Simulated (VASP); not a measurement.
# Fe in VASP: relaxation of the atoms with PBE

Aim: the relaxation of the atoms of Fe with PBE.

All numbers are computed with VASP 6.6.1; they aren't measurements. Logs are shortened: lines on timing, memory, paths and dates and some standing lists are left out, and cuts for length are marked.

## 1. The cell of the first run

The cell holds a sheet with vacuum, 1 atom: a = 2.311 Å, b = 2.311 Å, c = 23.800 Å, α = 90.00°, β = 90.00°, γ = 90.00°.

## 2. Relaxation of the atoms, PBE, collinear spin, ferromagnetic start

INCAR

```
SYSTEM = Fe
ALGO = Normal
EDIFF = 1E-6
EDIFFG = -0.005
ENCUT = 520
GGA = PE
IBRION = 2
ISIF = 2
ISMEAR = -1
ISPIN = 2
LASPH = .True.
LCHARG = .False.
LMAXMIX = 4
LORBIT = 11
LREAL = .False.
LWAVE = .False.
MAGMOM = 3
NELM = 150
NSW = 80
PREC = Accurate
SIGMA = 0.05
```

KPOINTS

```
k-points
0
Gamma
  11 11 1
  0 0 0
```

POSCAR

```
Fe
1.0
    2.3111900000      0.0000000000      0.0000000000
    0.0000000000      2.3111900000      0.0000000000
    0.0000000000      0.0000000000     23.8000000000
Fe
1
Direct
    0.0000000000      0.0000000000      0.2941200000
```

Potentials or basis: VASP PAW PBE potentials, release 64 (Fe).

Launch:

```
cat potpaw_PBE.64/Fe/POTCAR > POTCAR
mpirun -np 1 vasp_std > vasp.out
```

OUTCAR:

```text
SYSTEM = Fe
   EDIFF = 1E-6
   EDIFFG = -0.005
   ENCUT = 520
   GGA = PE
   IBRION = 2
   ISIF = 2
   ISMEAR = -1
   ISPIN = 2
   LASPH = .True.
   LORBIT = 11
   LREAL = .False.
   NELM = 150
   NSW = 80
   PREC = Accurate

 ion  position               nearest neighbor table
   1  0.000  0.000  0.294-

  LATTYP: Found a simple tetragonal cell.
 ALAT       =     2.3111900000
 C/A-ratio  =    10.2977254142

  Lattice vectors:

 A1 = (   2.3111900000,   0.0000000000,   0.0000000000)
 A2 = (   0.0000000000,   2.3111900000,   0.0000000000)
 A3 = (   0.0000000000,   0.0000000000,  23.8000000000)

Analysis of symmetry for initial positions (statically):
=====================================================================
 Subroutine PRICEL returns:
 Original cell was already a primitive cell.

 Routine SETGRP: Setting up the symmetry group for a
 simple tetragonal supercell.

 Subroutine GETGRP returns: Found 16 space group operations
 (whereof  8 operations were pure point group operations)
 out of a pool of 16 trial point group operations.

The static configuration has the point symmetry C_4v.
 The point group associated with its full space group is D_4h.

Analysis of symmetry for dynamics (positions and initial velocities):
=====================================================================
 Subroutine PRICEL returns:
 Original cell was already a primitive cell.

 Routine SETGRP: Setting up the symmetry group for a
 simple tetragonal supercell.

 Subroutine GETGRP returns: Found 16 space group operations
 (whereof  8 operations were pure point group operations)
 out of a pool of 16 trial point group operations.

The dynamic configuration has the point symmetry C_4v.
 The point group associated with its full space group is D_4h.

Analysis of structural, dynamic, and magnetic symmetry:
=====================================================================
 Subroutine PRICEL returns:
 Original cell was already a primitive cell.

 Routine SETGRP: Setting up the symmetry group for a
 simple tetragonal supercell.

 Subroutine GETGRP returns: Found 16 space group operations
 (whereof  8 operations were pure point group operations)
 out of a pool of 16 trial point group operations.

The overall configuration has the point symmetry C_4v.
 The point group associated with its full space group is D_4h.

 Subroutine INISYM returns: Found 16 space group operations
 (whereof  8 operations are pure point group operations),
 and found     1 'primitive' translations

----------------------------------------------------------------------------------------

                                     Primitive cell

  volume of cell :     127.1301

  direct lattice vectors                    reciprocal lattice vectors
     2.311190000  0.000000000  0.000000000     0.432677538  0.000000000  0.000000000
     0.000000000  2.311190000  0.000000000     0.000000000  0.432677538  0.000000000
     0.000000000  0.000000000 23.800000000     0.000000000  0.000000000  0.042016807

  length of vectors
     2.311190000  2.311190000 23.800000000     0.432677538  0.432677538  0.042016807

  position of ions in fractional coordinates (direct lattice)
     0.000000000  0.000000000  0.294120000

  ion indices of the primitive-cell ions
   primitive index   ion index
                 1           1

----------------------------------------------------------------------------------------

 KPOINTS: k-points

Automatic generation of k-mesh.
 Grid dimensions read from file:
 generate k-points for:   11   11    1

 Generating k-lattice:

  Cartesian coordinates                     Fractional coordinates (reciprocal lattice)
     0.039334322  0.000000000  0.000000000     0.090909091  0.000000000  0.000000000
     0.000000000  0.039334322  0.000000000     0.000000000  0.090909091  0.000000000
     0.000000000  0.000000000  0.042016807     0.000000000  0.000000000  1.000000000

  Length of vectors
     0.039334322  0.039334322  0.042016807

  Shift w.r.t. Gamma in fractional coordinates (k-lattice)
     0.000000000  0.000000000  0.000000000

 Subroutine IBZKPT returns following result:
 ===========================================

 Found     21 irreducible k-points:

 Following reciprocal coordinates:
            Coordinates               Weight
  0.000000  0.000000  0.000000      1.000000
  0.090909  0.000000  0.000000      4.000000
  0.181818  0.000000  0.000000      4.000000
  0.272727  0.000000  0.000000      4.000000
  0.363636  0.000000  0.000000      4.000000
  0.454545  0.000000  0.000000      4.000000
[... 13 lines left out ...]
  0.454545  0.363636  0.000000      8.000000
  0.454545  0.454545  0.000000      4.000000
   k-points           NKPTS =     21   k-points in BZ     NKDIM =     21   number of bands    NBANDS=     10
   number of dos      NEDOS =    301   number of ions     NIONS =      1
   total plane-waves  NPLWV =  58320
   dimension x,y,z NGX =    18 NGY =   18 NGZ =  180
   dimension x,y,z NGXF=    36 NGYF=   36 NGZF=  360
   ions per type =               1
   NGX,Y,Z   is equivalent  to a cutoff of  12.95, 12.95, 12.57 a.u.
   NGXF,Y,Z  is equivalent  to a cutoff of  25.90, 25.90, 25.15 a.u.
 SYSTEM =  Fe
   PREC   = accura    normal or accurate (medium, high low for compatibility)
   ISTART =      0    job   : 0-new  1-cont  2-samecut
   ICHARG =      2    charge: 1-file 2-atom 10-const
   ISPIN  =      2    spin polarized calculation?
   LNONCOLLINEAR =      F non collinear calculations
   LSORBIT =      F    spin-orbit coupling
   LASPH  =      T    aspherical Exc in radial PAW
   ENCUT  =  520.0 eV  38.22 Ry    6.18 a.u.   4.30  4.30 44.25*2*pi/ulx,y,z
   NELM   =    150;   NELMIN=  2; NELMDL= -5     # of ELM steps
   EDIFF  = 0.1E-05   stopping-criterion for ELM
   LREAL  =      F    real-space projection
   EDIFFG = -.5E-02   stopping-criterion for IOM
   NSW    =     80    number of steps for IOM
   IBRION =      2    ionic relax: 0-MD 1-quasi-New 2-CG
   NFREE  =      1    steps in history (QN), initial steepest desc. (CG)
   ISIF   =      2    stress and relaxation
   ISYM   =      2    0-nonsym 1-usesym 2-fastsym
   POTIM  = 0.5000    time-step for ionic-motion
   TEBEG  =    0.0;   TEEND  =   0.0 temperature during run
   PSTRESS=    0.0 pullay stress
   NELECT =       8.0000    total number of electrons
   NUPDOWN=      -1.0000    fix difference up-down
   EMIN   =  10.00;   EMAX   =-10.00  energy-range for DOS
   EFERMI =   0.00;   METHOD = LEGACY
   ISMEAR =    -1;   SIGMA  =   0.05  broadening in eV -4-tet -1-fermi 0-gaus
   EFERMI_NEDOS =   21; number of points for ismear=-14 and -15
   IALGO  =     38    algorithm
   IMIX   =      4    mixing-type and parameters
     AMIX     =   0.40;   BMIX     =  1.00
     AMIX_MAG =   1.60;   BMIX_MAG =  1.00
  volume/ion in A,a.u.               =     127.13       857.92
  Fermi-wavevector in a.u.,A,eV,Ry     =   0.651162  1.230517  5.769025  0.424011
  Thomas-Fermi vector in A             =   1.720673
   LORBIT       =     11    0 simple, 1 ext, 2 COOP (PROOUT), +10 PAW based schemes
   GGA     = PE    functional components
   LHFCALC =     F    Hartree Fock is set to
   AEXX    =    0.0000 exact exchange contribution
   IVDW    =     0    specifies the selected vdW correction
   LEPSILON=     F    determine dielectric tensor
   LRPA    =     F    only Hartree local field effects (RPA)
 conjugate gradient relaxation of ions
 spin polarized calculation
  energy-cutoff  :      520.00
  volume of cell :      127.13
 maximum number of plane-waves:      3461
 NGX is ok and might be reduce to    18

 number of electron       7.9999996 magnetization       2.7328868

 Free energy of the ion-electron system (eV)
  ---------------------------------------------------
  ext. energy  EPLUGINS =         0.00000000
  ---------------------------------------------------
  free energy    TOTEN  =        -6.41689193 eV

  energy without entropy =       -6.40616975  energy(sigma->0) =       -6.41153084

 E-fermi :  -3.6421     XC(G=0):  -1.9925

 val. band max:       -3.7284605650   @ k =   0.3636   0.0909   0.0000
 cond. band min:      -3.6155738227   @ k =   0.4545   0.3636   0.0000
 fundamental gap:      0.1128867424
 Fermi energy:        -3.6421363529

 spin component 1

 k-point     1 :       0.0000    0.0000    0.0000
  band No.  band energies     occupation
      1      -9.4519      1.00000
      2      -7.4803      1.00000
      3      -6.5537      1.00000
      4      -4.5210      1.00000
      5      -4.5210      1.00000
      6      -3.8745      0.99051
      7      -3.5634      0.17152
      8       0.5953      0.00000
      9       1.0749      0.00000
     10       1.1788      0.00000

 k-point     2 :       0.0909    0.0000    0.0000
  band No.  band energies     occupation
      1      -9.1912      1.00000
      2      -7.3502      1.00000
      3      -6.4710      1.00000
      4      -4.9849      1.00000
      5      -4.5056      1.00000
      6      -3.9847      0.99894
      7      -3.0045      0.00000
      8       0.8175      0.00000
      9       1.3160      0.00000
     10       1.4093      0.00000

 k-point     3 :       0.1818    0.0000    0.0000
  band No.  band energies     occupation
      1      -8.5152      1.00000
      2      -6.9108      1.00000
      3      -6.2336      1.00000
      4      -5.6714      1.00000
      5      -4.4641      1.00000
      6      -4.2720      1.00000
      7      -1.9807      0.00000
      8       1.4841      0.00000
      9       2.0323      0.00000
     10       2.1012      0.00000
[... 209 lines left out ...]
 k-point    20 :       0.4545    0.3636    0.0000
  band No.  band energies     occupation
      1      -7.8414      1.00000
      2      -6.3810      1.00000
      3      -5.9984      1.00000
      4      -5.1877      1.00000
      5      -3.4168      0.01092
      6       1.9131      0.00000
      7       4.5191      0.00000
      8       6.8106      0.00000
      9       9.4367      0.00000
     10       9.8366      0.00000

 k-point    21 :       0.4545    0.4545    0.0000
  band No.  band energies     occupation
      1      -8.1459      1.00000
      2      -6.2720      1.00000
      3      -6.2356      1.00000
      4      -5.0676      1.00000
      5      -2.7234      0.00000
      6       3.5599      0.00000
      7       4.8004      0.00000
      8       8.7415      0.00000
      9       9.6329      0.00000
     10      10.6640      0.00000
 Fermi energy:        -3.6421363529

 spin component 2

 k-point     1 :       0.0000    0.0000    0.0000
  band No.  band energies     occupation
      1      -8.8390      1.00000
      2      -5.7303      1.00000
      3      -3.9949      0.99914
      4      -3.2060      0.00016
      5      -1.8248      0.00000
      6      -1.8248      0.00000
      7      -0.7339      0.00000
      8       0.6700      0.00000
      9       1.0167      0.00000
     10       1.2275      0.00000

 k-point     2 :       0.0909    0.0000    0.0000
  band No.  band energies     occupation
      1      -8.5706      1.00000
      2      -5.5996      1.00000
      3      -3.8835      0.99205
      4      -3.3819      0.00546
      5      -1.8064      0.00000
      6      -1.6037      0.00000
      7      -0.8673      0.00000
      8       0.8898      0.00000
      9       1.2672      0.00000
     10       1.4560      0.00000

 k-point     3 :       0.1818    0.0000    0.0000
  band No.  band energies     occupation
      1      -7.8196      1.00000
      2      -5.2194      1.00000
      3      -3.8119      0.96754
      4      -3.5647      0.17539
      5      -1.7568      0.00000
      6      -1.2123      0.00000
      7      -0.9433      0.00000
      8       1.5488      0.00000
      9       1.9972      0.00000
     10       2.1427      0.00000
[... 209 lines left out ...]
 k-point    20 :       0.4545    0.3636    0.0000
  band No.  band energies     occupation
      1      -5.8288      1.00000
      2      -4.0956      0.99988
      3      -3.6156      0.37023
      4      -1.8898      0.00000
      5      -1.3654      0.00000
      6       2.7022      0.00000
      7       5.3291      0.00000
      8       7.4615      0.00000
      9       9.8066      0.00000
     10       9.8864      0.00000

 k-point    21 :       0.4545    0.4545    0.0000
  band No.  band energies     occupation
      1      -6.1389      1.00000
      2      -3.9374      0.99728
      3      -3.8822      0.99185
      4      -1.7161      0.00000
      5      -0.5174      0.00000
      6       4.1834      0.00000
      7       5.3673      0.00000
      8       9.3227      0.00000
      9      10.3936      0.00000
     10      11.0252      0.00000

------------------------ aborting loop because EDIFF is reached ----------------------------------------

  FORCE on cell =-STRESS in cart. coord.  units (eV):
  Direction    XX          YY          ZZ          XY          YZ          ZX
  --------------------------------------------------------------------------------------
  -------------------------------------------------------------------------------------
  Total       -0.0381136     -0.0381136     -0.0005415      0.0000000      0.0000000      0.0000000
  in kB       -0.4803327     -0.4803327     -0.0068238      0.0000000      0.0000000      0.0000000
  external PRESSURE =      -0.3224964 kB  Pullay stress =       0.0000000 kB

 VOLUME and BASIS-vectors are now :
 -----------------------------------------------------------------------------
  energy-cutoff  :      520.00
  volume of cell :      127.13
      direct lattice vectors                 reciprocal lattice vectors
     2.311190000  0.000000000  0.000000000     0.432677538  0.000000000  0.000000000
     0.000000000  2.311190000  0.000000000     0.000000000  0.432677538  0.000000000
     0.000000000  0.000000000 23.800000000     0.000000000  0.000000000  0.042016807

 POSITION                                       TOTAL-FORCE (eV/Angst)
 -----------------------------------------------------------------------------------
      0.00000      0.00000      7.00006         0.000000      0.000000     -0.000000
 -----------------------------------------------------------------------------------
    total drift:                                0.000000      0.000000     -0.000028

  FREE ENERGIE OF THE ION-ELECTRON SYSTEM (eV)
  ---------------------------------------------------
  free  energy   TOTEN  =        -6.4168919338 eV

  energy  without entropy=       -6.4061697475  energy(sigma->0) =       -6.41153084

 reached required accuracy - stopping structural energy minimisation

 total charge

# of ion       s       p       d       tot
------------------------------------------
    1        0.502   0.309   6.243   7.054

 magnetization (x)

# of ion       s       p       d       tot
------------------------------------------
    1        0.027  -0.005   2.648   2.671
```

Run time: 2.1 min. Hardware: 1 thread of AMD EPYC (Zen 3), shared host; peak memory 0.25 GiB.

What came out:

- Free energy: -6.4169 eV
- Net moment: 2.73 μB per cell
- Site moments: Fe +2.67 μB
- Valence electrons inside the program's atomic spheres: Fe 7.05

Final structure:
```yaml
crystal:
  lattice:
    - [2.31119, 0.00000, 0.00000]
    - [0.00000, 2.31119, 0.00000]
    - [0.00000, 0.00000, 23.80000]
  atoms:
    - { symbol: Fe, position: [0.00000, 0.00000, 0.29412] }
```
